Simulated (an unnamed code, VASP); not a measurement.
BaTe in VASP and in the unnamed code

```
Ba Te
1.0
     0.00000    3.21951    3.21951
     3.21951    0.00000    3.21951
     3.21951    3.21951    0.00000
Ba Te
1 1
Direct
  0.00000 0.00000 0.00000
  0.25000 0.25000 0.25000
```

Alike in both runs: task relaxation of cell and atoms; functional PBE; k mesh 11 × 11 × 11; occupations fermi-dirac, width 0.05 eV; no spin polarisation.

|  | VASP | unnamed code |
| --- | --- | --- |
| version | VASP 6.6.1 | unnamed code |
| potentials or method | VASP PAW PBE potentials, release 64 (Ba_sv, Te) | PAW with the unnamed code's default frozen-core files, scalar-relativistic |
| plane-wave cutoff (eV) | 600 | 420 |
| valence electrons in the cell | 16 | 26 |

|  | VASP | unnamed code | unnamed code less VASP |
| --- | --- | --- | --- |
| relaxed volume (Å³/atom) | 60.64 | 60.07 | -0.565 |
| relaxed length of the cell vector where the two differ most in proportion (Å) | 5.556 | 5.539 | -0.0173 |

VASP's potentials hold 16 valence electrons a cell and the unnamed code's 26, so a difference there can come from the potentials and not from the codes.

Neither program's run includes spin-orbit coupling. Noted on VASP's run: the volume moved by over 15 %.
